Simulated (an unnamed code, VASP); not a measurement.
**Two plane-wave programs on ZnCu2**

```xyz
3
Lattice="2.5376 -0.0116 -0.0351 -1.2788 2.2156 0.0116 -0.0854 -0.0167 6.3101" Properties=species:S:1:pos:R:3 pbc="T T T"
Zn   -0.0069    0.0058    0.0596
Cu   -0.0598    1.3765    4.2190
Cu    1.2143    0.7596    2.1428
```

Change from the starting cell: kmesh displaced: [4, 4, 2] Gamma-centred.

Alike in both runs: task single point; functional PBEsol; k mesh 4 × 4 × 2; occupations gaussian, width 0.1 eV; no spin polarisation.

|  | VASP | unnamed code |
| --- | --- | --- |
| version | VASP 6.6.1 | unnamed code |
| potentials or method | VASP PAW PBE potentials, release 64 (Zn, Cu), cutoff 520 eV | scalar-relativistic, plane waves, PAW |
| valence electrons in the cell | 34 | 50 |

VASP gave:

| Property | Result |
| --- | --- |
| gap on the k mesh at the Fermi level (eV) | none |
| pressure (GPa) | 4.3 |
| traceless stress, the component that is largest in VASP (GPa) | -9.35 |
| rms of the force components (eV/Å) | 0.067 |

Problem. Which values does the unnamed code return?

Solution. gap on the k mesh at the Fermi level (eV): none; pressure (GPa): 3.6; traceless stress, the component that is largest in VASP (GPa): -9.37; rms of the force components (eV/Å): 0.065.

VASP's potentials were made for PBE, not for PBEsol. Atom by atom the forces differ by 0.005 eV/Å (rms over components). A gap of «none» marks a metal or a gap that the smearing closes. The functional is the same, so the differences come from potentials, cutoffs and numerics. VASP's potentials hold 34 valence electrons a cell and the unnamed code's 50, so a difference there can come from the potentials and not from the codes.

The k mesh is coarse, so the values compare programs but aren't converged.
